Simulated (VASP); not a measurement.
Write the native input for VASP 6.6.1 that does the following.

| Item | Value |
| --- | --- |
| Task | electric field gradients |
| Functional | LDA |
| Potentials or basis | VASP PAW LDA potentials, release 64 (Ta_pv, N) |
| Cutoff | 520 eV |
| k mesh | 18 × 18 × 10 |
| Occupations | fermi-dirac, width 0.05 eV |
| Spin | collinear spin |
| Starting moments | [2.0, 2.0, 0.0, 0.0] μB |
| Dipole correction | no |
| Further INCAR settings | ALGO = Normal; EDIFF = 1e-08; NBANDS = 28 |

The structure of TaN lies in POSCAR:

```
TaN
1.0
    3.0480019786      0.0000000000      0.0000000000
   -1.5240009893      2.6396471442      0.0000000000
    0.0000000000      0.0000000000      4.9180000000
Ta N
2 2
Direct
    0.0000000000      0.0000000000      0.0000000000
    0.0000000000      0.0000000000      0.5000000000
    0.3333333333      0.6666666667      0.2500000000
    0.6666666667      0.3333333333      0.7500000000
```

The input as run:

INCAR

```
SYSTEM = TaN
PREC = Accurate ; ENCUT = 520
EDIFF = 1E-8 ; ISMEAR = -1
SIGMA = 0.05 ; LREAL = .FALSE.
LASPH = .TRUE. ; NELM = 150
ALGO = Normal ; ISIF = 2
LWAVE = .FALSE. ; LCHARG = .FALSE.
ISPIN = 2 ; MAGMOM = 2 2 0 0
LORBIT = 11 ; LMAXMIX = 4
GGA = CA ; LEFG = .TRUE.
NBANDS = 28
```

KPOINTS

```
Automatic mesh
0
G
  18 18 10
  0 0 0
```

Potentials or basis: VASP PAW LDA potentials, release 64 (Ta_pv, N).

The run is started by

```bash
$ cat potpaw_LDA.64/Ta_pv/POTCAR potpaw_LDA.64/N/POTCAR > POTCAR
$ mpirun -np 1 vasp_std > vasp.out
```

Results of the run:

```json
{
 "Pressure": "43.5 GPa",
 "Band gap on the k mesh": "zero (filled and empty bands overlap)",
 "Net moment": "0.00 μB per cell",
 "Largest electric field gradient by atom": "Ta -185.8; N +5.0 V/Å²",
 "Valence electrons inside the program's atomic spheres": "Ta 9.37; N 3.78"
}
```

Caveat: the stress differs along the axes, from 16 to 99 GPa; without QUAD_EFG the Cq values of the log hold for a quadrupole moment of 1 mb, not for the nuclei; spin-orbit coupling is left out, which moves the levels of the heavy elements.

Run time: 7.9 min on 1 thread of Oxide Virtual Turin-like Processor, with other jobs on the host, peak memory 0.39 GiB.
